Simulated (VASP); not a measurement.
# Sn (P6_3/mmc) in VASP: notebook

Sn is run at these levels: PBE; tasks: single point, relaxation of cell and atoms.

Everything below comes from runs of VASP 6.6.1. Logs are shortened: lines on timing, memory, paths and dates and some standing lists are left out, and cuts for length are marked.

### Step 1. The cell of the first run

The structure is hexagonal, space group P6_3/mmc (No. 194). Conventional cell: a = 3.387 Å, b = 3.387 Å, c = 5.587 Å, α = 90.00°, β = 90.00°, γ = 120.00°. Within 4.5 Å of Sn (site symmetry -6m2) lie 12 Sn at 3.39 to 3.41 Å.

### Step 2. Single point, PBE

File INCAR:

```
ALGO = Normal
EDIFF = 1E-6
ENCUT = 520
GGA = PE
ISIF = 2
ISMEAR = 0
LASPH = True
LCHARG = False
LREAL = False
LWAVE = False
NBANDS = 21
NELM = 80
PREC = Accurate
SIGMA = 0.1
```

File KPOINTS:

```
k-points
0
Gamma
  12 12 8
```

File POSCAR:

```
Sn
1.0
    3.3866227758      0.0000000000      0.0000000000
   -1.6933113879      2.9329013569      0.0000000000
    0.0000000000      0.0000000000      5.5868668510
Sn
2
Direct
    0.3333333333      0.6666666667      0.2500000000
    0.6666666667      0.3333333333      0.7500000000
```

Potentials or basis: VASP PAW PBE potentials, release 64 (Sn_d).

Started as:

```bash
$ cat potpaw_PBE.64/Sn_d/POTCAR > POTCAR
$ mpirun -np 1 vasp_std > vasp.out
```

OUTCAR:

```text
EDIFF = 1E-6
   ENCUT = 520
   GGA = PE
   ISIF = 2
   ISMEAR = 0
   LASPH = True
   LREAL = False
   NELM = 80
   PREC = Accurate

 ion  position               nearest neighbor table
   1  0.333  0.667  0.250-   2 3.41   2 3.41   2 3.41   2 3.41   2 3.41   2 3.41
   2  0.667  0.333  0.750-   1 3.41   1 3.41   1 3.41   1 3.41   1 3.41   1 3.41

  LATTYP: Found a hexagonal cell.
 ALAT       =     3.3866227758
 C/A-ratio  =     1.6496867885

  Lattice vectors:

 A1 = (   3.3866227758,   0.0000000000,   0.0000000000)
 A2 = (  -1.6933113879,   2.9329013569,   0.0000000000)
 A3 = (   0.0000000000,   0.0000000000,   5.5868668510)

Analysis of symmetry for initial positions (statically):
=====================================================================
 Subroutine PRICEL returns:
 Original cell was already a primitive cell.

 Routine SETGRP: Setting up the symmetry group for a
 hexagonal supercell.

 Subroutine GETGRP returns: Found 24 space group operations
 (whereof 12 operations were pure point group operations)
 out of a pool of 24 trial point group operations.

The static configuration has the point symmetry D_3d.
 The point group associated with its full space group is D_6h.

Analysis of symmetry for dynamics (positions and initial velocities):
=====================================================================
 Subroutine PRICEL returns:
 Original cell was already a primitive cell.

 Routine SETGRP: Setting up the symmetry group for a
 hexagonal supercell.

 Subroutine GETGRP returns: Found 24 space group operations
 (whereof 12 operations were pure point group operations)
 out of a pool of 24 trial point group operations.

The dynamic configuration has the point symmetry D_3d.
 The point group associated with its full space group is D_6h.

 Subroutine INISYM returns: Found 24 space group operations
 (whereof 12 operations are pure point group operations),
 and found     1 'primitive' translations

----------------------------------------------------------------------------------------

                                     Primitive cell

  volume of cell :      55.4923

  direct lattice vectors                    reciprocal lattice vectors
     3.386622776  0.000000000  0.000000000     0.295279417  0.170479651  0.000000000
    -1.693311388  2.932901357  0.000000000     0.000000000  0.340959302  0.000000000
     0.000000000  0.000000000  5.586866851     0.000000000  0.000000000  0.178991200

  length of vectors
     3.386622776  3.386622776  5.586866851     0.340959302  0.340959302  0.178991200

  position of ions in fractional coordinates (direct lattice)
     0.333333333  0.666666667  0.250000000
     0.666666667  0.333333333  0.750000000

  ion indices of the primitive-cell ions
   primitive index   ion index
                 1           1
                 2           2

----------------------------------------------------------------------------------------

 KPOINTS: k-points

Automatic generation of k-mesh.
 Grid dimensions read from file:
 generate k-points for:   12   12    8

 Generating k-lattice:

  Cartesian coordinates                     Fractional coordinates (reciprocal lattice)
     0.024606618  0.014206638  0.000000000     0.083333333 -0.000000000  0.000000000
     0.000000000  0.028413275  0.000000000     0.000000000  0.083333333  0.000000000
     0.000000000  0.000000000  0.022373900     0.000000000  0.000000000  0.125000000

  Length of vectors
     0.028413275  0.028413275  0.022373900

  Shift w.r.t. Gamma in fractional coordinates (k-lattice)
     0.000000000  0.000000000  0.000000000

 Subroutine IBZKPT returns following result:
 ===========================================

 Found     95 irreducible k-points:

 Following reciprocal coordinates:
            Coordinates               Weight
  0.000000  0.000000  0.000000      1.000000
  0.083333  0.000000  0.000000      6.000000
  0.166667  0.000000  0.000000      6.000000
  0.250000  0.000000  0.000000      6.000000
  0.333333  0.000000  0.000000      6.000000
  0.416667  0.000000  0.000000      6.000000
[... 16 lines left out ...]
  0.250000  0.000000  0.125000     12.000000
  0.333333  0.000000  0.125000     12.000000
 [... further k-points ...]
   k-points           NKPTS =     95   k-points in BZ     NKDIM =     95   number of bands    NBANDS=     21
   number of dos      NEDOS =    301   number of ions     NIONS =      2
   total plane-waves  NPLWV =  32928
   dimension x,y,z NGX =    28 NGY =   28 NGZ =   42
   dimension x,y,z NGXF=    56 NGYF=   56 NGZF=   84
   ions per type =               2
   NGX,Y,Z   is equivalent  to a cutoff of  13.74, 13.74, 12.50 a.u.
   NGXF,Y,Z  is equivalent  to a cutoff of  27.49, 27.49, 25.00 a.u.
 SYSTEM =  unknown system
   PREC   = accura    normal or accurate (medium, high low for compatibility)
   ISTART =      0    job   : 0-new  1-cont  2-samecut
   ICHARG =      2    charge: 1-file 2-atom 10-const
   ISPIN  =      1    spin polarized calculation?
   LNONCOLLINEAR =      F non collinear calculations
   LSORBIT =      F    spin-orbit coupling
   LASPH  =      T    aspherical Exc in radial PAW
   ENCUT  =  520.0 eV  38.22 Ry    6.18 a.u.   6.30  6.30 10.39*2*pi/ulx,y,z
   NELM   =     80;   NELMIN=  2; NELMDL= -5     # of ELM steps
   EDIFF  = 0.1E-05   stopping-criterion for ELM
   LREAL  =      F    real-space projection
   EDIFFG = 0.1E-04   stopping-criterion for IOM
   NSW    =      0    number of steps for IOM
   IBRION =     -1    ionic relax: 0-MD 1-quasi-New 2-CG
   NFREE  =      0    steps in history (QN), initial steepest desc. (CG)
   ISIF   =      2    stress and relaxation
   ISYM   =      2    0-nonsym 1-usesym 2-fastsym
   POTIM  = 0.5000    time-step for ionic-motion
   TEBEG  =    0.0;   TEEND  =   0.0 temperature during run
   PSTRESS=    0.0 pullay stress
   NELECT =      28.0000    total number of electrons
   NUPDOWN=      -1.0000    fix difference up-down
   EMIN   =  10.00;   EMAX   =-10.00  energy-range for DOS
   EFERMI =   0.00;   METHOD = LEGACY
   ISMEAR =     0;   SIGMA  =   0.10  broadening in eV -4-tet -1-fermi 0-gaus
   EFERMI_NEDOS =   21; number of points for ismear=-14 and -15
   IALGO  =     38    algorithm
   IMIX   =      4    mixing-type and parameters
     AMIX     =   0.40;   BMIX     =  1.00
     AMIX_MAG =   1.60;   BMIX_MAG =  1.00
  volume/ion in A,a.u.               =      27.75       187.24
  Fermi-wavevector in a.u.,A,eV,Ry     =   1.303317  2.462912 23.111326  1.698635
  Thomas-Fermi vector in A             =   2.434327
   LORBIT       =      0    0 simple, 1 ext, 2 COOP (PROOUT), +10 PAW based schemes
   GGA     = PE    functional components
   LHFCALC =     F    Hartree Fock is set to
   AEXX    =    0.0000 exact exchange contribution
   IVDW    =     0    specifies the selected vdW correction
   LEPSILON=     F    determine dielectric tensor
   LRPA    =     F    only Hartree local field effects (RPA)
 non-spin polarized calculation
 Gauss-broadening in eV      SIGMA  =   0.10
  energy-cutoff  :      520.00
  volume of cell :       55.49
 maximum number of plane-waves:      1521
 NGX is ok and might be reduce to    28
   NGX = 13   NGY = 13   NGZ = 21

 number of electron      28.0000011 magnetization

 Free energy of the ion-electron system (eV)
  ---------------------------------------------------
  ext. energy  EPLUGINS =         0.00000000
  ---------------------------------------------------
  free energy    TOTEN  =        -7.57175348 eV

  energy without entropy =       -7.56673194  energy(sigma->0) =       -7.56924271

 E-fermi :   7.7627     XC(G=0): -10.2703

 val. band max:        7.7567763332   @ k =   0.2500   0.2500   0.2500
 cond. band min:       7.8154973138   @ k =   0.2500   0.0000   0.1250
 fundamental gap:      0.0587209806
 Fermi energy:         7.7627288635

 k-point     1 :       0.0000    0.0000    0.0000
  band No.  band energies     occupation
      1     -13.6753      2.00000
      2     -13.6709      2.00000
      3     -13.6693      2.00000
      4     -13.6693      2.00000
      5     -13.6599      2.00000
      6     -13.6599      2.00000
[... 13 lines left out ...]
     20      17.6715      0.00000
     21      19.6556      0.00000

 k-point     2 :       0.0833    0.0000    0.0000
  band No.  band energies     occupation
      1     -13.6820      2.00000
      2     -13.6708      2.00000
      3     -13.6618      2.00000
      4     -13.6604      2.00000
      5     -13.6526      2.00000
      6     -13.6511      2.00000
[... 13 lines left out ...]
     20      18.0742      0.00000
     21      19.1612      0.00000

 k-point     3 :       0.1667    0.0000    0.0000
  band No.  band energies     occupation
      1     -13.6974      2.00000
      2     -13.6662      2.00000
      3     -13.6532      2.00000
      4     -13.6372      2.00000
      5     -13.6360      2.00000
      6     -13.6331      2.00000
[... 13 lines left out ...]
     20      17.8614      0.00000
     21      18.8811      0.00000

 k-point     4 :       0.2500    0.0000    0.0000
  band No.  band energies     occupation
      1     -13.7156      2.00000
      2     -13.6689      2.00000
      3     -13.6536      2.00000
      4     -13.6433      2.00000
      5     -13.6347      2.00000
      6     -13.6027      2.00000
[... 13 lines left out ...]
     20      17.2930      0.00000
     21      18.7004      0.00000

 k-point     5 :       0.3333    0.0000    0.0000
  band No.  band energies     occupation
      1     -13.7324      2.00000
      2     -13.6745      2.00000
      3     -13.6713      2.00000
      4     -13.6527      2.00000
      5     -13.6141      2.00000
      6     -13.5911      2.00000
[... 13 lines left out ...]
     20      16.9143      0.00000
     21      18.3927      0.00000
[... 382 lines left out ...]
     20      18.0491      0.00000
     21      18.9599      0.00000

 k-point    22 :       0.1667    0.0000    0.1250
  band No.  band energies     occupation
      1     -13.6965      2.00000
      2     -13.6675      2.00000
      3     -13.6599      2.00000
      4     -13.6435      2.00000
      5     -13.6375      2.00000
      6     -13.6286      2.00000
[... 13 lines left out ...]
     20      17.6876      0.00000
     21      18.1593      0.00000

 k-point    23 :       0.2500    0.0000    0.1250
  band No.  band energies     occupation
      1     -13.7142      2.00000
      2     -13.6712      2.00000
      3     -13.6614      2.00000
      4     -13.6412      2.00000
      5     -13.6260      2.00000
      6     -13.6012      2.00000
[... 13 lines left out ...]
     20      16.7723      0.00000
     21      17.7142      0.00000

 k-point    24 :       0.3333    0.0000    0.1250
  band No.  band energies     occupation
      1     -13.7306      2.00000
      2     -13.6777      2.00000
      3     -13.6748      2.00000
      4     -13.6488      2.00000
      5     -13.6105      2.00000
      6     -13.5985      2.00000
[... 13 lines left out ...]
     20      16.4020      0.00000
     21      17.8685      0.00000

 [... further k-points ...]
[... 5 lines left out ...]
  --------------------------------------------------------------------------------------
  -------------------------------------------------------------------------------------
  Total       -0.0247164     -0.0247164     -0.0272505      0.0000000     -0.0000000      0.0000000
  in kB       -0.7136138     -0.7136138     -0.7867798      0.0000000     -0.0000000      0.0000000
  external PRESSURE =      -0.7380025 kB  Pullay stress =       0.0000000 kB

 VOLUME and BASIS-vectors are now :
 -----------------------------------------------------------------------------
  energy-cutoff  :      520.00
  volume of cell :       55.49
      direct lattice vectors                 reciprocal lattice vectors
     3.386622776  0.000000000  0.000000000     0.295279417  0.170479651  0.000000000
    -1.693311388  2.932901357  0.000000000     0.000000000  0.340959302  0.000000000
     0.000000000  0.000000000  5.586866851     0.000000000  0.000000000  0.178991200

 POSITION                                       TOTAL-FORCE (eV/Angst)
 -----------------------------------------------------------------------------------
     -0.00000      1.95527      1.39672         0.000000     -0.000000      0.000000
      1.69331      0.97763      4.19015        -0.000000      0.000000      0.000000
 -----------------------------------------------------------------------------------
    total drift:                               -0.000000      0.000000     -0.000000

  FREE ENERGIE OF THE ION-ELECTRON SYSTEM (eV)
  ---------------------------------------------------
  free  energy   TOTEN  =        -7.5717534787 eV

  energy  without entropy=       -7.5667319383  energy(sigma->0) =       -7.56924271
```

It took 35 s on 1 thread of Intel Xeon 6975P-C (Granite Rapids), shared host; peak memory 0.23 GiB.

What came out:

- Free energy: -7.5718 eV
- Pressure: -0.1 GPa
- Band gap on the k mesh: zero (band 14 reaches 13.67 eV, above the bottom of band 15 at 5.48 eV)

Levels at points of the mesh, in eV from the Fermi level:
| k point | band 11 | band 12 | band 13 | band 14 | band 15 | band 16 | band 17 | band 18 |
| --- | --- | --- | --- | --- | --- | --- | --- | --- |
| (0.00, 0.00, 0.00) | -10.86 | -6.74 | -4.42 | 5.84 | 5.84 | 7.53 | 7.53 | 7.60 |
| (0.50, 0.00, 0.00) | -6.91 | -5.77 | -2.32 | -1.40 | -0.63 | 1.36 | 2.25 | 5.78 |
| (0.00, 0.00, 0.50) | -9.62 | -9.62 | 0.94 | 0.94 | 6.71 | 6.71 | 6.71 | 6.71 |
| (0.50, 0.00, 0.50) | -5.89 | -5.89 | -3.86 | -3.86 | 3.54 | 3.54 | 3.77 | 3.77 |

Caveat: spin-orbit coupling is left out, which moves the levels of the heavy elements.

### Step 3. Relaxation of cell and atoms, PBE

File INCAR:

```
PREC     = Accurate       # precision mode
ENCUT    = 600            # plane-wave cutoff, eV
EDIFF    = 1E-6           # SCF threshold, eV
ISMEAR   = 0              # smearing method
SIGMA    = 0.1            # smearing width, eV
LREAL    = False          # projectors in reciprocal space
LASPH    = True           # aspherical terms in the spheres
NELM     = 80             # most SCF steps
ALGO     = Normal         # electronic algorithm
ISIF     = 3              # what is computed and relaxed
LWAVE    = False          # write WAVECAR
LCHARG   = False          # write CHGCAR
GGA      = PE             # functional
IBRION   = 2              # ionic algorithm
NSW      = 80             # ionic steps
EDIFFG   = -0.01          # ionic threshold
```

File KPOINTS:

```
Automatic mesh
0
Gamma
  12 12 8
```

File POSCAR:

```
Sn
1.0
    3.4025875632      0.0000000000      0.0000000000
   -1.7012937816      2.9467272684      0.0000000000
    0.0000000000      0.0000000000      5.5437804419
Sn
2
Direct
    0.3333333333      0.6666666667      0.2500000000
    0.6666666667      0.3333333333      0.7500000000
```

Potentials or basis: VASP PAW PBE potentials, release 64 (Sn_d).

Started as:

```bash
$ cat potpaw_PBE.64/Sn_d/POTCAR > POTCAR
$ mpirun -np 1 vasp_std > vasp.out
```

Run time: 3.6 min. Hardware: 1 thread of Intel Xeon 6975P-C (Granite Rapids), shared host; peak memory 0.26 GiB.

It converged, with:

- Free energy: -7.5718 eV
- Relaxed volume: 27.74 Å³/atom
- Relaxed cell: a = 3.387 Å, b = 3.387 Å, c = 5.586 Å, α = 90.00°, β = 90.00°, γ = 120.00°
- Space group after relaxing (to 0.05 Å): P6_3/mmc (No. 194)
- Energy gained by relaxing: 0.4 meV/atom
- Ionic steps: 9
- Pressure after relaxing: 0.0 GPa
- Band gap on the k mesh: zero (band 14 reaches 13.67 eV, above the bottom of band 15 at 5.48 eV)

Step by step:
| step | energy change (eV) | largest force (eV/Å) | pressure (GPa) | volume (Å³) |
| --- | --- | --- | --- | --- |
| 1 | 0.0000 | 0.0000 | -0.12 | 55.58 |
| 2 | -0.0005 | 0.0000 | 0.09 | 55.41 |
| 3 | -0.0006 | 0.0000 | 0.12 | 55.34 |
| 4 | -0.0006 | 0.0000 | 0.30 | 55.19 |
| 5 | -0.0006 | 0.0000 | 0.14 | 55.28 |
| 6 | -0.0006 | 0.0000 | 0.22 | 55.24 |
| 7 | -0.0009 | 0.0000 | 0.03 | 55.41 |
| 8 | -0.0009 | 0.0000 | 0.09 | 55.39 |
| 9 | -0.0009 | 0.0000 | -0.02 | 55.49 |

Final structure:
```
Sn
1.0
     3.38686    0.00000    0.00000
    -1.69343    2.93310    0.00000
     0.00000    0.00000    5.58555
Sn
2
Cartesian
  0.0000 1.9554 1.3964
  1.6934 0.9777 4.1892
```

Levels at points of the mesh, in eV from the Fermi level:
```tsv
k point	band 12	band 13	band 14	band 15	band 16	band 17
(0.00, 0.00, 0.00)	-6.74	-4.41	5.84	5.84	7.53	7.53
(0.50, 0.00, 0.00)	-5.77	-2.32	-1.40	-0.63	1.36	2.24
(0.00, 0.00, 0.50)	-9.62	0.95	0.95	6.71	6.71	6.71
(0.50, 0.00, 0.50)	-5.89	-3.86	-3.86	3.54	3.54	3.77
```

Caveat: spin-orbit coupling is left out, which moves the levels of the heavy elements.
